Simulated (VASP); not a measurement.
# Fe2O5 (cubic X2O5 type) (Pn-3m) in VASP: further runs

The runs below take Fe2O5 (cubic X2O5 type) through single point, with PBE.

Program: VASP 6.6.1. These are calculated values, not measurements. Logs are shortened: lines on timing, memory, paths and dates and some standing lists are left out, and cuts for length are marked.

### 1 The cell of the first run

It takes space group Pn-3m (No. 224, cubic). Conventional cell: a = 4.811 Å, b = 4.811 Å, c = 4.811 Å, α = 90.00°, β = 90.00°, γ = 90.00°. Fe (site symmetry -3m) has 12 O at 2.08 to 2.41 Å within 2.8 Å. Within 2.8 Å of O (site symmetry -3m) lie 6 O at 2.08 Å and 6 Fe at 2.41 Å. O (site symmetry -42m) has 4 Fe at 2.08 Å and 8 O at 2.08 to 2.41 Å within 2.8 Å.

### 2 Single point, PBE

Input file INCAR:

```
PREC = Accurate ; ENCUT = 520
EDIFF = 1E-6 ; ISMEAR = -1
SIGMA = 0.06122561905347299 ; LREAL = F
LASPH = T ; NELM = 80
ALGO = Normal ; ISIF = 2
LWAVE = F ; LCHARG = F
GGA = PE ; NBANDS = 59
```

Input file KPOINTS:

```
Automatic mesh
0
Gamma
  11 11 11
```

Input file POSCAR:

```
Fe2O5
1.0
    4.8111606334      0.0000000000      0.0000000000
    0.0000000000      4.8111606334      0.0000000000
    0.0000000000      0.0000000000      4.8111606334
Fe O
4 10
Direct
    0.0000000000      0.0000000000      0.0000000000
    0.5000000000      0.5000000000      0.0000000000
    0.5000000000      0.0000000000      0.5000000000
    0.0000000000      0.5000000000      0.5000000000
    0.5000000000      0.0000000000      0.0000000000
    0.0000000000      0.5000000000      0.0000000000
    0.0000000000      0.0000000000      0.5000000000
    0.5000000000      0.5000000000      0.5000000000
    0.7500000000      0.7500000000      0.2500000000
    0.7500000000      0.2500000000      0.7500000000
    0.2500000000      0.7500000000      0.7500000000
    0.7500000000      0.2500000000      0.2500000000
    0.2500000000      0.7500000000      0.2500000000
    0.2500000000      0.2500000000      0.7500000000
```

Potentials or basis: VASP PAW PBE potentials, release 64 (Fe, O).

Started as:

```sh
$ cat potpaw_PBE.64/Fe/POTCAR potpaw_PBE.64/O/POTCAR > POTCAR
$ mpirun -np 1 vasp_std > vasp.out
```

OUTCAR:

```text
PREC = Accurate
   ENCUT = 520
   EDIFF = 1E-6
   ISMEAR = -1
   LREAL = F
   LASPH = T
   NELM = 80
   ISIF = 2
   GGA = PE

 ion  position               nearest neighbor table
   1  0.000  0.000  0.000-   9 2.08  10 2.08  11 2.08  12 2.08  13 2.08  14 2.08   5 2.41   6 2.41
                             7 2.41   7 2.41   6 2.41   5 2.41
   2  0.500  0.500  0.000-   9 2.08  10 2.08  11 2.08  12 2.08  13 2.08  14 2.08   5 2.41   6 2.41
                             8 2.41   8 2.41   5 2.41   6 2.41
   3  0.500  0.000  0.500-   9 2.08  10 2.08  11 2.08  12 2.08  13 2.08  14 2.08   5 2.41   7 2.41
                             8 2.41   5 2.41   8 2.41   7 2.41
   4  0.000  0.500  0.500-   9 2.08  10 2.08  11 2.08  12 2.08  13 2.08  14 2.08   6 2.41   7 2.41
                             8 2.41   6 2.41   7 2.41   8 2.41
   5  0.500  0.000  0.000-   1 2.41   2 2.41   3 2.41   3 2.41   2 2.41   1 2.41
   6  0.000  0.500  0.000-   1 2.41   2 2.41   4 2.41   4 2.41   1 2.41   2 2.41
   7  0.000  0.000  0.500-   1 2.41   3 2.41   4 2.41   1 2.41   4 2.41   3 2.41
   8  0.500  0.500  0.500-   2 2.41   3 2.41   4 2.41   2 2.41   3 2.41   4 2.41
   9  0.750  0.750  0.250-   1 2.08   2 2.08   3 2.08   4 2.08
  10  0.750  0.250  0.750-   1 2.08   2 2.08   3 2.08   4 2.08
  11  0.250  0.750  0.750-   1 2.08   2 2.08   3 2.08   4 2.08
  12  0.750  0.250  0.250-   1 2.08   2 2.08   3 2.08   4 2.08
  13  0.250  0.750  0.250-   1 2.08   2 2.08   3 2.08   4 2.08
  14  0.250  0.250  0.750-   1 2.08   2 2.08   3 2.08   4 2.08

  LATTYP: Found a simple cubic cell.
 ALAT       =     4.8111606334

  Lattice vectors:

 A1 = (   4.8111606334,   0.0000000000,   0.0000000000)
 A2 = (   0.0000000000,   4.8111606334,   0.0000000000)
 A3 = (   0.0000000000,   0.0000000000,   4.8111606334)

Analysis of symmetry for initial positions (statically):
=====================================================================
 Subroutine PRICEL returns:
 Original cell was already a primitive cell.

 Routine SETGRP: Setting up the symmetry group for a
 simple cubic supercell.

 Subroutine GETGRP returns: Found 48 space group operations
 (whereof 12 operations were pure point group operations)
 out of a pool of 48 trial point group operations.

The static configuration has the point symmetry D_3d.
 The point group associated with its full space group is O_h .

Analysis of symmetry for dynamics (positions and initial velocities):
=====================================================================
 Subroutine PRICEL returns:
 Original cell was already a primitive cell.

 Routine SETGRP: Setting up the symmetry group for a
 simple cubic supercell.

 Subroutine GETGRP returns: Found 48 space group operations
 (whereof 12 operations were pure point group operations)
 out of a pool of 48 trial point group operations.

The dynamic configuration has the point symmetry D_3d.
 The point group associated with its full space group is O_h .

 Subroutine INISYM returns: Found 48 space group operations
 (whereof 12 operations are pure point group operations),
 and found     1 'primitive' translations

----------------------------------------------------------------------------------------

                                     Primitive cell

  volume of cell :     111.3652

  direct lattice vectors                    reciprocal lattice vectors
     4.811160633  0.000000000  0.000000000     0.207850055  0.000000000  0.000000000
     0.000000000  4.811160633  0.000000000     0.000000000  0.207850055  0.000000000
     0.000000000  0.000000000  4.811160633     0.000000000  0.000000000  0.207850055

  length of vectors
     4.811160633  4.811160633  4.811160633     0.207850055  0.207850055  0.207850055

  position of ions in fractional coordinates (direct lattice)
     0.000000000  0.000000000  0.000000000
     0.500000000  0.500000000  0.000000000
     0.500000000  0.000000000  0.500000000
     0.000000000  0.500000000  0.500000000
     0.500000000  0.000000000  0.000000000
     0.000000000  0.500000000  0.000000000
     0.000000000  0.000000000  0.500000000
     0.500000000  0.500000000  0.500000000
     0.750000000  0.750000000  0.250000000
     0.750000000  0.250000000  0.750000000
     0.250000000  0.750000000  0.750000000
     0.750000000  0.250000000  0.250000000
     0.250000000  0.750000000  0.250000000
[... 32 lines left out ...]
     0.000000000  0.000000000  0.018895460     0.000000000  0.000000000  0.090909091

  Length of vectors
     0.018895460  0.018895460  0.018895460

  Shift w.r.t. Gamma in fractional coordinates (k-lattice)
     0.000000000  0.000000000  0.000000000

 Subroutine IBZKPT returns following result:
 ===========================================

 Found     56 irreducible k-points:

 Following reciprocal coordinates:
            Coordinates               Weight
  0.000000  0.000000  0.000000      1.000000
  0.090909  0.000000  0.000000      6.000000
  0.181818  0.000000  0.000000      6.000000
  0.272727  0.000000  0.000000      6.000000
  0.363636  0.000000  0.000000      6.000000
  0.454545  0.000000  0.000000      6.000000
[... 16 lines left out ...]
  0.181818  0.090909  0.090909     24.000000
  0.272727  0.090909  0.090909     24.000000
 [... further k-points ...]
   k-points           NKPTS =     56   k-points in BZ     NKDIM =     56   number of bands    NBANDS=     59
   number of dos      NEDOS =    301   number of ions     NIONS =     14
   total plane-waves  NPLWV =  46656
   dimension x,y,z NGX =    36 NGY =   36 NGZ =   36
   dimension x,y,z NGXF=    72 NGYF=   72 NGZF=   72
   ions per type =               4  10
   NGX,Y,Z   is equivalent  to a cutoff of  12.44, 12.44, 12.44 a.u.
   NGXF,Y,Z  is equivalent  to a cutoff of  24.88, 24.88, 24.88 a.u.
 SYSTEM =  unknown system
   PREC   = accura    normal or accurate (medium, high low for compatibility)
   ISTART =      0    job   : 0-new  1-cont  2-samecut
   ICHARG =      2    charge: 1-file 2-atom 10-const
   ISPIN  =      1    spin polarized calculation?
   LNONCOLLINEAR =      F non collinear calculations
   LSORBIT =      F    spin-orbit coupling
   LASPH  =      T    aspherical Exc in radial PAW
   ENCUT  =  520.0 eV  38.22 Ry    6.18 a.u.   8.95  8.95  8.95*2*pi/ulx,y,z
   NELM   =     80;   NELMIN=  2; NELMDL= -5     # of ELM steps
   EDIFF  = 0.1E-05   stopping-criterion for ELM
   LREAL  =      F    real-space projection
   EDIFFG = 0.1E-04   stopping-criterion for IOM
   NSW    =      0    number of steps for IOM
   IBRION =     -1    ionic relax: 0-MD 1-quasi-New 2-CG
   NFREE  =      0    steps in history (QN), initial steepest desc. (CG)
   ISIF   =      2    stress and relaxation
   ISYM   =      2    0-nonsym 1-usesym 2-fastsym
   POTIM  = 0.5000    time-step for ionic-motion
   TEBEG  =    0.0;   TEEND  =   0.0 temperature during run
   PSTRESS=    0.0 pullay stress
   NELECT =      92.0000    total number of electrons
   NUPDOWN=      -1.0000    fix difference up-down
   EMIN   =  10.00;   EMAX   =-10.00  energy-range for DOS
   EFERMI =   0.00;   METHOD = LEGACY
   ISMEAR =    -1;   SIGMA  =   0.06  broadening in eV -4-tet -1-fermi 0-gaus
   EFERMI_NEDOS =   21; number of points for ismear=-14 and -15
   IALGO  =     38    algorithm
   IMIX   =      4    mixing-type and parameters
     AMIX     =   0.40;   BMIX     =  1.00
     AMIX_MAG =   1.60;   BMIX_MAG =  1.00
  volume/ion in A,a.u.               =       7.95        53.68
  Fermi-wavevector in a.u.,A,eV,Ry     =   1.536105  2.902818 32.104562  2.359619
  Thomas-Fermi vector in A             =   2.642800
   LORBIT       =      0    0 simple, 1 ext, 2 COOP (PROOUT), +10 PAW based schemes
   GGA     = PE    functional components
   LHFCALC =     F    Hartree Fock is set to
   AEXX    =    0.0000 exact exchange contribution
   IVDW    =     0    specifies the selected vdW correction
   LEPSILON=     F    determine dielectric tensor
   LRPA    =     F    only Hartree local field effects (RPA)
 non-spin polarized calculation
  energy-cutoff  :      520.00
  volume of cell :      111.37
 maximum number of plane-waves:      3028
 NGX is ok and might be reduce to    36
   NGX = 17   NGY = 17   NGZ = 17

 number of electron      92.0000002 magnetization

 Free energy of the ion-electron system (eV)
  ---------------------------------------------------
  ext. energy  EPLUGINS =         0.00000000
  ---------------------------------------------------
  free energy    TOTEN  =       -73.37105875 eV

  energy without entropy =      -73.13508066  energy(sigma->0) =      -73.25306971

 E-fermi :   5.4534     XC(G=0): -12.9223

 val. band max:        5.4516126725   @ k =   0.2727   0.2727   0.0909
 cond. band min:       5.4540500976   @ k =   0.3636   0.1818   0.0909
 fundamental gap:      0.0024374251
 Fermi energy:         5.4534429734

 k-point     1 :       0.0000    0.0000    0.0000
  band No.  band energies     occupation
      1     -16.5746      2.00000
      2     -13.8834      2.00000
      3     -13.8834      2.00000
      4     -13.0003      2.00000
      5     -13.0003      2.00000
      6     -13.0003      2.00000
[... 1453 lines left out ...]
     57       7.0030      0.00000
     58       7.0696      0.00000

 [... further k-points ...]

 [bands above 58 left out]

------------------------ aborting loop because EDIFF is reached ----------------------------------------

  FORCE on cell =-STRESS in cart. coord.  units (eV):
  Direction    XX          YY          ZZ          XY          YZ          ZX
  --------------------------------------------------------------------------------------
  -------------------------------------------------------------------------------------
  Total        6.8182104      6.8182104      6.8182104     -0.0000000      0.0000000     -0.0000000
  in kB       98.0915073     98.0915073     98.0915073     -0.0000000      0.0000000     -0.0000000
  external PRESSURE =      98.0915073 kB  Pullay stress =       0.0000000 kB

 VOLUME and BASIS-vectors are now :
 -----------------------------------------------------------------------------
  energy-cutoff  :      520.00
  volume of cell :      111.37
      direct lattice vectors                 reciprocal lattice vectors
     4.811160633  0.000000000  0.000000000     0.207850055  0.000000000  0.000000000
     0.000000000  4.811160633  0.000000000     0.000000000  0.207850055  0.000000000
     0.000000000  0.000000000  4.811160633     0.000000000  0.000000000  0.207850055

 POSITION                                       TOTAL-FORCE (eV/Angst)
 -----------------------------------------------------------------------------------
      0.00000      0.00000      0.00000        -0.000000      0.000000      0.000000
      2.40558      2.40558      0.00000        -0.000000      0.000000      0.000000
      2.40558      0.00000      2.40558        -0.000000      0.000000      0.000000
      0.00000      2.40558      2.40558        -0.000000      0.000000      0.000000
      2.40558      0.00000      0.00000        -0.000000      0.000000      0.000000
      0.00000      2.40558      0.00000        -0.000000      0.000000      0.000000
      0.00000      0.00000      2.40558        -0.000000      0.000000      0.000000
      2.40558      2.40558      2.40558        -0.000000      0.000000      0.000000
      3.60837      3.60837      1.20279        -0.000000      0.000000      0.000000
      3.60837      1.20279      3.60837        -0.000000     -0.000000     -0.000000
      1.20279      3.60837      3.60837         0.000000      0.000000     -0.000000
      3.60837      1.20279      1.20279         0.000000     -0.000000     -0.000000
      1.20279      3.60837      1.20279         0.000000      0.000000     -0.000000
      1.20279      1.20279      3.60837        -0.000000     -0.000000      0.000000
 -----------------------------------------------------------------------------------
    total drift:                                0.000000      0.000000      0.000000

  FREE ENERGIE OF THE ION-ELECTRON SYSTEM (eV)
  ---------------------------------------------------
  free  energy   TOTEN  =       -73.3710587489 eV

  energy  without entropy=      -73.1350806618  energy(sigma->0) =      -73.25306971
```

It took 12 min on 1 thread of Oxide Virtual Turin-like, shared host; peak memory 0.34 GiB.

Results:

- Free energy: -73.3711 eV
- Pressure: 9.8 GPa
- Band gap on the k mesh: zero (band 46 reaches 5.83 eV, above the bottom of band 47 at 5.06 eV)

Caveat: the run has no spin polarisation; semilocal functionals often make such compounds metallic where correlation or magnetic order opens a gap, which also shifts bond lengths. Spin polarisation is off, so any magnetic state and its effect on volume and gap are missing.

(Part 1 of 2 ends here.)
